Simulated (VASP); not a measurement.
Crystal: AlGa3N4.

```xyz
8
Lattice="0.0000 -2.2350 -2.2350 2.2350 4.4700 -2.2350 4.4700 -2.2350 2.2350" Properties=species:S:1:pos:R:3 pbc="T T T"
Al    2.2350    0.0000   -2.2350
Ga    2.2350   -2.2350    0.0000
Ga    4.4700    0.0000    0.0000
Ga    0.0000    0.0000    0.0000
N     5.5875   -1.1175   -1.1175
N     1.1175   -1.1175   -1.1175
N     3.3525    1.1175   -1.1175
N     3.3525   -1.1175    1.1175
```

```yaml
Program: VASP 6.6.1
Task: relaxation of cell and atoms
Functional: PBE
Potentials_or_basis: VASP PAW PBE potentials, release 64 (Al, Ga_d, N)
Cutoff: 600 eV
k_mesh: 6 × 6 × 4
Occupations: gaussian, width 0.1 eV
Spin: no spin polarisation
```

At the start: pressure 5.3 GPa; volume 11.16 Å³/atom.

**Question.** Where does the relaxation end?

**Answer.** Over 6 steps the energy falls by 16.1 meV/atom and the volume is 11.47 Å³/atom (+2.7 %); space group Cm (No. 8, to 0.1 Å) before and after.

The path:
```
step  energy change (eV)  largest force (eV/Å)  pressure (GPa)  volume (Å³)
   1              0.0000                1.2322            5.32        89.31
   2             -0.0895                0.2831           -4.29        94.19
   3             -0.1131                0.3245           -1.56        92.61
   4             -0.1272                0.1094            0.18        91.67
   5             -0.1272                0.1112            0.10        91.72
   6             -0.1284                0.0371            0.05        91.75
```

Final structure:
```
CELL_PARAMETERS angstrom
0.00000 -2.25556 -2.25556
2.25417 4.51130 -2.25574
4.50825 -2.25565 2.25565
ATOMIC_POSITIONS crystal
Al 0.75003 0.50007 0.25070
Ga 0.49911 0.99822 0.49752
Ga 0.25043 0.50086 0.74970
Ga 0.00057 0.00114 0.00232
N 0.81140 0.62280 0.94556
N 0.56767 0.13534 0.18919
N 0.30920 0.61840 0.42780
N 0.06158 0.12317 0.68722
```

Caveat: the relaxation stopped at a loose force limit of 0.05 eV/Å, so its end isn't a converged minimum.

Timing: the PBE cell relaxation behind this (8 atoms in its input) took 17 min (wall time) on one MPI rank of virtual AMD Turin. Launch command: `mpirun -np 1 vasp_std > vasp.out`. The host was shared with other jobs, which can slow a run.
